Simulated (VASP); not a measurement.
Wanted: the native input for a VASP 6.6.1 run.

| Quantity | Value |
| --- | --- |
| Task | single point |
| Functional | PBE |
| Potentials or basis | VASP PAW PBE potentials, release 64 (Cr_pv) |
| Cutoff | 520 eV |
| k mesh | 26 × 26 × 26 |
| Occupations | gaussian, width 0.1 eV |
| Spin | no spin polarisation |
| Dipole correction | no |
| Further INCAR settings | ALGO = Fast; EDIFF = 1e-06; NBANDS = 12 |

The structure of Cr lies in POSCAR:

```
Cr
1.0
   -1.4240753406      1.4240753406      1.4240753406
    1.4240753406     -1.4240753406      1.4240753406
    1.4240753406      1.4240753406     -1.4240753406
Cr
1
Direct
    0.0000000000      0.0000000000      0.0000000000
```

One way to write it, as run:

INCAR

```
SYSTEM = Cr
PREC     = Accurate       ! precision mode
ENCUT    = 520            ! plane-wave cutoff, eV
EDIFF    = 1E-6           ! SCF threshold, eV
ISMEAR   = 0              ! smearing method
SIGMA    = 0.1            ! smearing width, eV
LREAL    = .FALSE.        ! projectors in reciprocal space
LASPH    = .TRUE.         ! aspherical terms in the spheres
NELM     = 60             ! most SCF steps
ALGO     = Fast           ! electronic algorithm
ISIF     = 2              ! what is computed and relaxed
LWAVE    = .FALSE.        ! write WAVECAR
LCHARG   = .TRUE.         ! write CHGCAR
GGA      = PE             ! functional
LELF     = .TRUE.         ! ELF
LVHAR    = .TRUE.       
NBANDS   = 12             ! bands
```

KPOINTS

```
regular mesh
0
G
  26 26 26
  0 0 0
```

Potentials or basis: VASP PAW PBE potentials, release 64 (Cr_pv).

Run with:

```sh
$ cat potpaw_PBE.64/Cr_pv/POTCAR > POTCAR
$ mpirun -np 1 vasp_std > vasp.out
```

Results of the run:

```yaml
Pressure: -0.3 GPa
Band_gap_on_the_k_mesh: zero (band 6 reaches 13.41 eV, above the bottom of band 7 at 10.06 eV)
```

Caveat: the run has no spin polarisation.

Run time: 49 s on 1 thread of Intel(R) Xeon(R) Platinum 8259CL CPU @ 2.50GHz (Skylake/Cascade Lake), on a shared host, peak memory 0.17 GiB.
